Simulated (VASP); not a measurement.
# TaS2 in VASP: single point with PBE+D3(BJ)

Aim: the single point of TaS2 with PBE+D3(BJ).

All numbers are computed with VASP 6.6.1; they aren't measurements. Logs are shortened: lines on timing, memory, paths and dates and some standing lists are left out, and cuts for length are marked.

## Step 1: The cell of the first run

The cell holds a slab with vacuum, 3 atoms: a = 3.312 Å, b = 3.312 Å, c = 21.320 Å, α = 90.00°, β = 90.00°, γ = 120.00°.

## Step 2: Single point, PBE+D3(BJ)

The input, INCAR:

```
PREC = Accurate
ENCUT = 400
EDIFF = 1E-6
ISMEAR = 0
SIGMA = 0.04
LREAL = F
LASPH = T
NELM = 120
ALGO = Normal
ISIF = 2
LWAVE = F
LCHARG = F
LDIPOL = T
IDIPOL = 3
DIPOL = 0.5 0.5 0.429
GGA = PE
IVDW = 12
NBANDS = 18
GGA_COMPAT = F
NELMDL = -8
```

The input, KPOINTS:

```
Automatic mesh
0
Gamma
  12 12 1
```

The input, POSCAR:

```
TaS2
1.0
    3.3117447945      0.0000000000      0.0000000000
   -1.6558723973      2.8680551229      0.0000000000
    0.0000000000      0.0000000000     21.3200000000
S Ta
2 1
Direct
    0.6666666667      0.3333333333      0.3558318689
    0.6666666667      0.3333333333      0.5028579448
    0.3333333333      0.6666666667      0.4294004757
```

Potentials or basis: VASP PAW PBE potentials, release 64 (S, Ta_pv).

On the command line:

```sh
$ cat potpaw_PBE.64/S/POTCAR potpaw_PBE.64/Ta_pv/POTCAR > POTCAR
$ mpirun -np 1 vasp_std > vasp.out
```

OUTCAR:

```text
PREC = Accurate
   ENCUT = 400
   EDIFF = 1E-6
   ISMEAR = 0
   LREAL = F
   LASPH = T
   NELM = 120
   ISIF = 2
   GGA = PE
   IVDW = 12
   NELMDL = -8
 IVDW          = 12

 ion  position               nearest neighbor table
   1  0.667  0.333  0.356-   3 2.47   3 2.47   3 2.47
   2  0.667  0.333  0.503-   3 2.47   3 2.47   3 2.47
   3  0.333  0.667  0.429-   2 2.47   2 2.47   2 2.47   1 2.47   1 2.47   1 2.47

  LATTYP: Found a hexagonal cell.
 ALAT       =     3.3117447945
 C/A-ratio  =     6.4376941229

  Lattice vectors:

 A1 = (   3.3117447945,   0.0000000000,   0.0000000000)
 A2 = (  -1.6558723973,   2.8680551229,   0.0000000000)
 A3 = (   0.0000000000,   0.0000000000,  21.3200000000)

Analysis of symmetry for initial positions (statically):
=====================================================================
 Subroutine PRICEL returns:
 Original cell was already a primitive cell.

 Routine SETGRP: Setting up the symmetry group for a
 hexagonal supercell.

 Subroutine GETGRP returns: Found  6 space group operations
 (whereof  6 operations were pure point group operations)
 out of a pool of 24 trial point group operations.

The static configuration has the point symmetry C_3v.

Analysis of symmetry for dynamics (positions and initial velocities):
=====================================================================
 Subroutine PRICEL returns:
 Original cell was already a primitive cell.

 Routine SETGRP: Setting up the symmetry group for a
 hexagonal supercell.

 Subroutine GETGRP returns: Found  6 space group operations
 (whereof  6 operations were pure point group operations)
 out of a pool of 24 trial point group operations.

The dynamic configuration has the point symmetry C_3v.

 Subroutine INISYM returns: Found  6 space group operations
 (whereof  6 operations are pure point group operations),
 and found     1 'primitive' translations

----------------------------------------------------------------------------------------

                                     Primitive cell

  volume of cell :     202.5030

  direct lattice vectors                    reciprocal lattice vectors
     3.311744795  0.000000000  0.000000000     0.301955634  0.174334167  0.000000000
    -1.655872397  2.868055123  0.000000000     0.000000000  0.348668333  0.000000000
     0.000000000  0.000000000 21.320000000     0.000000000  0.000000000  0.046904315

  length of vectors
     3.311744795  3.311744795 21.320000000     0.348668333  0.348668333  0.046904315

  position of ions in fractional coordinates (direct lattice)
     0.666666667  0.333333333  0.355831869
     0.666666667  0.333333333  0.502857945
     0.333333333  0.666666667  0.429400476

  ion indices of the primitive-cell ions
   primitive index   ion index
                 1           1
                 2           2
                 3           3

----------------------------------------------------------------------------------------

 KPOINTS: Automatic mesh

Automatic generation of k-mesh.
 Grid dimensions read from file:
 generate k-points for:   12   12    1

 Generating k-lattice:

  Cartesian coordinates                     Fractional coordinates (reciprocal lattice)
     0.025162970  0.014527847  0.000000000     0.083333333 -0.000000000  0.000000000
     0.000000000  0.029055694  0.000000000     0.000000000  0.083333333  0.000000000
     0.000000000  0.000000000  0.046904315     0.000000000  0.000000000  1.000000000

  Length of vectors
     0.029055694  0.029055694  0.046904315

  Shift w.r.t. Gamma in fractional coordinates (k-lattice)
     0.000000000  0.000000000  0.000000000

 Subroutine IBZKPT returns following result:
 ===========================================

 Found     19 irreducible k-points:

 Following reciprocal coordinates:
            Coordinates               Weight
  0.000000  0.000000  0.000000      1.000000
  0.083333 -0.000000  0.000000      6.000000
  0.166667  0.000000  0.000000      6.000000
  0.250000  0.000000  0.000000      6.000000
  0.333333 -0.000000  0.000000      6.000000
  0.416667 -0.000000  0.000000      6.000000
[... 11 lines left out ...]
  0.333333  0.250000  0.000000     12.000000
  0.333333  0.333333  0.000000      2.000000
   k-points           NKPTS =     19   k-points in BZ     NKDIM =     19   number of bands    NBANDS=     18
   number of dos      NEDOS =    301   number of ions     NIONS =      3
   total plane-waves  NPLWV =  80640
   dimension x,y,z NGX =    24 NGY =   24 NGZ =  140
   dimension x,y,z NGXF=    48 NGYF=   48 NGZF=  280
   ions per type =               2   1
   NGX,Y,Z   is equivalent  to a cutoff of  12.05, 12.05, 10.92 a.u.
   NGXF,Y,Z  is equivalent  to a cutoff of  24.10, 24.10, 21.83 a.u.
 SYSTEM =  unknown system
   PREC   = accura    normal or accurate (medium, high low for compatibility)
   ISTART =      0    job   : 0-new  1-cont  2-samecut
   ICHARG =      2    charge: 1-file 2-atom 10-const
   ISPIN  =      1    spin polarized calculation?
   LNONCOLLINEAR =      F non collinear calculations
   LSORBIT =      F    spin-orbit coupling
   LASPH  =      T    aspherical Exc in radial PAW
   ENCUT  =  400.0 eV  29.40 Ry    5.42 a.u.   5.40  5.40 34.77*2*pi/ulx,y,z
   NELM   =    120;   NELMIN=  2; NELMDL= -8     # of ELM steps
   EDIFF  = 0.1E-05   stopping-criterion for ELM
   LREAL  =      F    real-space projection
   EDIFFG = 0.1E-04   stopping-criterion for IOM
   NSW    =      0    number of steps for IOM
   IBRION =     -1    ionic relax: 0-MD 1-quasi-New 2-CG
   NFREE  =      0    steps in history (QN), initial steepest desc. (CG)
   ISIF   =      2    stress and relaxation
   ISYM   =      2    0-nonsym 1-usesym 2-fastsym
   POTIM  = 0.5000    time-step for ionic-motion
   TEBEG  =    0.0;   TEEND  =   0.0 temperature during run
   PSTRESS=    0.0 pullay stress
   NELECT =      23.0000    total number of electrons
   NUPDOWN=      -1.0000    fix difference up-down
   EMIN   =  10.00;   EMAX   =-10.00  energy-range for DOS
   EFERMI =   0.00;   METHOD = LEGACY
   ISMEAR =     0;   SIGMA  =   0.04  broadening in eV -4-tet -1-fermi 0-gaus
   EFERMI_NEDOS =   21; number of points for ismear=-14 and -15
   IALGO  =     38    algorithm
   IMIX   =      4    mixing-type and parameters
     AMIX     =   0.40;   BMIX     =  1.00
     AMIX_MAG =   1.60;   BMIX_MAG =  1.00
  volume/ion in A,a.u.               =      67.50       455.52
  Fermi-wavevector in a.u.,A,eV,Ry     =   0.792818  1.498209  8.552087  0.628561
  Thomas-Fermi vector in A             =   1.898632
   LORBIT       =      0    0 simple, 1 ext, 2 COOP (PROOUT), +10 PAW based schemes
   GGA     = PE    functional components
   LHFCALC =     F    Hartree Fock is set to
   AEXX    =    0.0000 exact exchange contribution
   IVDW    =    12    specifies the selected vdW correction
   LEPSILON=     F    determine dielectric tensor
   LRPA    =     F    only Hartree local field effects (RPA)
 non-spin polarized calculation
 Gauss-broadening in eV      SIGMA  =   0.04
  energy-cutoff  :      400.00
  volume of cell :      202.50
 maximum number of plane-waves:      3741
 NGX is ok and might be reduce to    24
   NGX = 11   NGY = 11   NGZ = 69

 dipolmoment           0.000000      0.000000      0.000177 electrons x Angstroem

 number of electron      22.9999994 magnetization

 dipolmoment           0.000000      0.000000     -0.000290 electrons x Angstroem

 Free energy of the ion-electron system (eV)
  ---------------------------------------------------
  ext. energy  EPLUGINS =         0.00000000
  ---------------------------------------------------
  free energy    TOTEN  =       -23.20961434 eV

  energy without entropy =      -23.20818905  energy(sigma->0) =      -23.20890170

 E-fermi :  -2.8608     XC(G=0):  -3.4915

 val. band max:       -2.9169175190   @ k =   0.1667   0.1667   0.0000
 cond. band min:      -2.8575803329   @ k =   0.2500   0.0000   0.0000
 fundamental gap:      0.0593371862
 Fermi energy:        -2.8607828621

 k-point     1 :       0.0000    0.0000    0.0000
  band No.  band energies     occupation
      1     -37.3683      2.00000
      2     -37.2486      2.00000
      3     -37.2486      2.00000
      4     -16.9219      2.00000
      5     -15.3606      2.00000
      6      -8.4933      2.00000
[... 10 lines left out ...]
     17       1.8668      0.00000
     18       2.7625      0.00000

 k-point     2 :       0.0833   -0.0000    0.0000
  band No.  band energies     occupation
      1     -37.3642      2.00000
      2     -37.2704      2.00000
      3     -37.2536      2.00000
      4     -16.8219      2.00000
      5     -15.3301      2.00000
      6      -8.3713      2.00000
[... 10 lines left out ...]
     17       2.3025      0.00000
     18       2.8933      0.00000

 k-point     3 :       0.1667    0.0000    0.0000
  band No.  band energies     occupation
      1     -37.3530      2.00000
      2     -37.3297      2.00000
      3     -37.2672      2.00000
      4     -16.5389      2.00000
      5     -15.2439      2.00000
      6      -8.0396      2.00000
[... 10 lines left out ...]
     17       3.0148      0.00000
     18       3.2631      0.00000

 k-point     4 :       0.2500    0.0000    0.0000
  band No.  band energies     occupation
      1     -37.4095      2.00000
      2     -37.3376      2.00000
      3     -37.2857      2.00000
      4     -16.1247      2.00000
      5     -15.1187      2.00000
      6      -7.6909      2.00000
[... 10 lines left out ...]
     17       3.5861      0.00000
     18       3.8313      0.00000

 k-point     5 :       0.3333   -0.0000    0.0000
  band No.  band energies     occupation
      1     -37.4880      2.00000
      2     -37.3222      2.00000
      3     -37.3042      2.00000
      4     -15.6676      2.00000
      5     -14.9832      2.00000
      6      -7.9889      2.00000
[... 10 lines left out ...]
     17       3.8740      0.00000
     18       4.4976      0.00000

 k-point     6 :       0.4167   -0.0000    0.0000
  band No.  band energies     occupation
      1     -37.5447      2.00000
      2     -37.3177      2.00000
      3     -37.3109      2.00000
      4     -15.2946      2.00000
      5     -14.8761      2.00000
      6      -8.4487      2.00000
[... 10 lines left out ...]
     17       3.1146      0.00000
     18       4.8964      0.00000

 k-point     7 :       0.5000    0.0000    0.0000
  band No.  band energies     occupation
      1     -37.5653      2.00000
      2     -37.3226      2.00000
      3     -37.3068      2.00000
      4     -15.1472      2.00000
      5     -14.8350      2.00000
      6      -8.6289      2.00000
[... 10 lines left out ...]
     17       2.5595      0.00000
     18       5.1121      0.00000

 k-point     8 :       0.0833    0.0833    0.0000
  band No.  band energies     occupation
      1     -37.3565      2.00000
      2     -37.3099      2.00000
      3     -37.2640      2.00000
      4     -16.6302      2.00000
      5     -15.2716      2.00000
      6      -8.1416      2.00000
[... 10 lines left out ...]
     17       2.8581      0.00000
     18       3.1435      0.00000
[... 124 lines left out ...]
     17       4.4549      0.00000
     18       4.8573      0.00000

 k-point    15 :       0.3333    0.1667    0.0000
  band No.  band energies     occupation
      1     -37.5260      2.00000
      2     -37.3635      2.00000
      3     -37.3068      2.00000
      4     -15.1616      2.00000
      5     -14.8210      2.00000
      6      -8.1355      2.00000
[... 10 lines left out ...]
     17       3.7173      0.00000
     18       5.3745      0.00000

 k-point    16 :       0.4167    0.1667    0.0000
  band No.  band energies     occupation
      1     -37.5396      2.00000
      2     -37.3721      2.00000
      3     -37.3032      2.00000
      4     -15.0327      2.00000
      5     -14.7817      2.00000
      6      -8.2470      2.00000
[... 10 lines left out ...]
     17       3.2192      0.00000
     18       5.8060      0.00000

 k-point    17 :       0.2500    0.2500    0.0000
  band No.  band energies     occupation
      1     -37.5073      2.00000
      2     -37.3827      2.00000
      3     -37.3068      2.00000
      4     -15.1663      2.00000
      5     -14.8163      2.00000
      6      -7.8994      2.00000
[... 10 lines left out ...]
     17       4.2921      0.00000
     18       5.2494      0.00000

 k-point    18 :       0.3333    0.2500    0.0000
  band No.  band energies     occupation
      1     -37.5113      2.00000
      2     -37.4143      2.00000
      3     -37.3012      2.00000
      4     -14.9664      2.00000
      5     -14.7493      2.00000
      6      -7.8566      2.00000
[... 10 lines left out ...]
     17       3.8777      0.00000
     18       5.0805      0.00000

 k-point    19 :       0.3333    0.3333    0.0000
  band No.  band energies     occupation
      1     -37.4877      2.00000
      2     -37.4511      2.00000
      3     -37.2991      2.00000
      4     -14.8939      2.00000
      5     -14.7211      2.00000
      6      -7.8505      2.00000
[... 10 lines left out ...]
     17       4.2052      0.00000
     18       4.4378      0.00000

------------------------ aborting loop because EDIFF is reached ----------------------------------------

 vacuum level on the upper side and lower side of the slab       (xc-potential included)        -0.221        -0.215

 Edisp (eV)   -0.86608

 E8    (eV) :    -0.3947

  FORCE on cell =-STRESS in cart. coord.  units (eV):
  Direction    XX          YY          ZZ          XY          YZ          ZX
  --------------------------------------------------------------------------------------
  -------------------------------------------------------------------------------------
  Total      -0.03758    -0.03758     0.01773     0.00000     0.00000     0.00000
  in kB      -0.29729    -0.29729     0.14024     0.00000     0.00000     0.00000
  external pressure =       -0.15 kB  Pullay stress =        0.00 kB

 VOLUME and BASIS-vectors are now :
 -----------------------------------------------------------------------------
  energy-cutoff  :      400.00
  volume of cell :      202.50
      direct lattice vectors                 reciprocal lattice vectors
     3.311744795  0.000000000  0.000000000     0.301955634  0.174334167  0.000000000
    -1.655872397  2.868055123  0.000000000     0.000000000  0.348668333  0.000000000
     0.000000000  0.000000000 21.320000000     0.000000000  0.000000000  0.046904315

 POSITION                                       TOTAL-FORCE (eV/Angst)
 -----------------------------------------------------------------------------------
      1.65587      0.95602      7.58634         0.000000      0.000000     -0.000878
      1.65587      0.95602     10.72093        -0.000000     -0.000000      0.029299
     -0.00000      1.91204      9.15482        -0.000000      0.000000     -0.028421
 -----------------------------------------------------------------------------------
    total drift:                               -0.000000      0.000000      0.000585

  FREE ENERGIE OF THE ION-ELECTRON SYSTEM (eV)
  ---------------------------------------------------
  free  energy   TOTEN  =       -24.0756911684 eV

  energy  without entropy=      -24.0742658789  energy(sigma->0) =      -24.07497852

 vacuum level on the upper side and lower side of the slab         2.813         2.818
```

It took 77 s on 1 thread of Intel Xeon (Emerald Rapids), shared host; peak memory 0.27 GiB.

Results:

- Free energy: -24.0757 eV
- Largest force: 0.029 eV/Å
- Band gap on the k mesh: zero (an odd number of electrons rules out a gap without spin polarisation)
- Dispersion energy per atom: -0.289 eV

Forces on the atoms (eV/Å):
```
S    0.000  0.000 -0.001
S    0.000  0.000  0.029
Ta   0.000  0.000 -0.028
```

Levels at points of the mesh, in eV from the Fermi level:
| k point | band 9 | band 10 | band 11 | band 12 | band 13 | band 14 |
| --- | --- | --- | --- | --- | --- | --- |
| (0.00, 0.00, 0.00) | -1.59 | -1.25 | -1.25 | 0.98 | 3.32 | 3.32 |
| (0.50, 0.00, 0.00) | -2.89 | -1.60 | -1.20 | -0.28 | 3.71 | 4.08 |

Caveat: spin-orbit coupling is left out, which moves the levels of the heavy elements; an odd number of electrons without spin polarisation forces a metal; a magnetic or distorted state may lie lower.

The gap in the log of VASP goes by the Fermi energy; the results here count the filled bands.